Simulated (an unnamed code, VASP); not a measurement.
## One calculation of PbS, two programs

```xyz
4
Lattice="2.1207 -6.1088 0.0000 2.1207 6.1088 0.0000 0.0000 0.0000 4.3633" Properties=species:S:1:pos:R:3 pbc="T T T"
Pb    2.1207    4.5136    1.0908
Pb    2.1207   -4.5136    3.2724
S     2.1207    1.7740    1.0908
S     2.1207   -1.7740    3.2724
```

Alike in both runs: task single point; functional r2SCAN; k mesh 7 × 7 × 6; occupations fermi-dirac, width 0.05 eV; no spin polarisation.

|  | VASP | unnamed code |
| --- | --- | --- |
| version | VASP 6.6.1 | unnamed code |
| potentials or method | VASP PAW PBE potentials, release 64 (Pb_d, S) | unnamed-code PAW |
| plane-wave cutoff (eV) | 520 | 500 |
| valence electrons in the cell | 40 | 40 |

```tsv
	VASP	unnamed code	unnamed code less VASP
gap on the k mesh at the Fermi level (eV)	1.62	1.62	+0.002
least direct gap on the mesh (eV)	1.77	1.77	-0.001
pressure (GPa)	-2.9	-2.9	0.00
rms of the force components (eV/Å)	0.170	0.173	+0.0037
```

VASP's potentials were made for PBE, not for r2SCAN. Atom by atom the forces differ by 0.004 eV/Å (rms over components).

Spin-orbit coupling is off throughout. Noted on the unnamed code's run: odd divisions of the mesh miss points on the zone boundary, where band edges often lie, so the gap on the mesh can be too wide.

Cost of the runs:

- unnamed code: 12 s of wall time on 1 thread of an Intel Xeon at 2.3 GHz, started by `dft run input.yaml --threads 1 --pin off --max-ram 3584MiB --backend cpu --events-out ev --progress --plain --runs-dir out`.

Each time is that of a single run on a shared host, so it is rough. A run may also have computed things that aren't shown. The unnamed code was a development build. These times show the scale of the cost.
